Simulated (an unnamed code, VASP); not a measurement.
# Br in VASP and in the unnamed code

```
Br
1.0
     3.36325   -2.32255    0.00000
     3.36325    2.32255    0.00000
     0.00000    0.00000    8.70230
Br
4
Cartesian
  3.3632 0.6266 3.3948
  3.3632 1.6959 7.7459
  3.3632 -0.6266 5.3075
  3.3632 -1.6959 0.9564
```

Alike in both runs: task relaxation of cell and atoms; functional PBEsol; dispersion D3(BJ); k mesh 7 × 7 × 3; occupations fermi-dirac, width 0.05 eV; no spin polarisation.

```csv
,VASP,unnamed code
version,VASP 6.6.1,unnamed code
potentials or method,"VASP PAW PBE potentials, release 64 (Br)",unnamed-code PAW
plane-wave cutoff (eV),600,420
valence electrons in the cell,28,28
```

|  | VASP | unnamed code | unnamed code less VASP |
| --- | --- | --- | --- |
| relaxed volume (Å³/atom) | 27.74 | 27.75 | +0.003 |
| relaxed cell length with the largest relative difference (Å) | 8.439 | 8.438 | -0.0005 |

VASP's potentials were made for PBE, not for PBEsol.

Noted on VASP's run: the volume moved by over 15 %. Noted on the unnamed code's run: the volume moved by over 15 %; odd divisions of the mesh miss points on the zone boundary, where band edges often lie, so the gap on the mesh can be too wide; the plane-wave basis is chosen anew once the cell has moved, so the energies of steps on either side of that aren't comparable.

Time and hardware:

|  | VASP | unnamed code |
| --- | --- | --- |
| wall time | not given | 28 s |
| run on | 1 core | 2 threads |
| processor | Intel Xeon Platinum 8488C (Sapphire Rapids) | Intel Xeon Platinum 8259CL (Skylake/Cascade Lake) |
| launch command | `mpirun -np 1 vasp_std > vasp.out` | `dft run input.yaml --threads 2 --pin off --max-ram 5632MiB --backend cpu --events-out ev --progress --plain --runs-dir out` |

Each run was timed once on a host shared with other jobs, which can slow it. The unnamed code's time covers its whole relaxation, of 11 steps. The unnamed code was a development build.
